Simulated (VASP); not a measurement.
Here is a VASP 6.6.1 calculation.

The input POSCAR:

```
Si
1.0
    0.0000000000      2.7225966619      2.7225966619
    2.7225966619      0.0000000000      2.7225966619
    2.7225966619      2.7225966619      0.0000000000
Si
2
Direct
    0.5000000000      0.5000000000      0.5000000000
    0.7500000000      0.7500000000      0.7500000000
```

INCAR.step1

```
PREC = Accurate
ENCUT = 550
ISMEAR = -1
SIGMA = 0.05
LREAL = F
LASPH = T
NELM = 120
NBANDS = 11
GGA = PE
ALGO = Normal
EDIFF = 1E-5
LWAVE = T
LCHARG = F
GGA_COMPAT = F
```

Contents of INCAR.step2:

```
PREC = Accurate
ENCUT = 550
EDIFF = 1E-6
ISMEAR = -1
SIGMA = 0.05
LREAL = F
LASPH = T
NELM = 120
ALGO = Normal
ISIF = 2
LWAVE = F
LCHARG = F
METAGGA = R2SCAN
LMIXTAU = T
NBANDS = 11
ISTART = 1
GGA_COMPAT = F
```

Contents of KPOINTS:

```
regular mesh
0
Gamma
  9 9 9
```

Potentials or basis: VASP PAW PBE potentials, release 64 (Si).

Run with:

```bash
$ cat potpaw_PBE.64/Si/POTCAR > POTCAR
$ cp INCAR.step1 INCAR
$ mpirun -np 1 vasp_std > vasp.out
$ cp INCAR.step2 INCAR
$ mpirun -np 1 vasp_std > vasp.out
```

(1) What does it give for the pressure?

(2) What does it give for the band gap on the k mesh?

## Answers

(1) -0.3 GPa.

(2) 0.80 eV (least direct gap 2.75 eV).

Caveat: the PAW data sets were made with another functional, which shifts forces and pressure a little; an odd mesh through Γ misses points on the zone boundary, where band edges can lie.

The r2SCAN single point behind this (2 atoms in its input) took 73 s (wall time) on one MPI rank of Intel Xeon 8481C. The host was shared with other jobs.
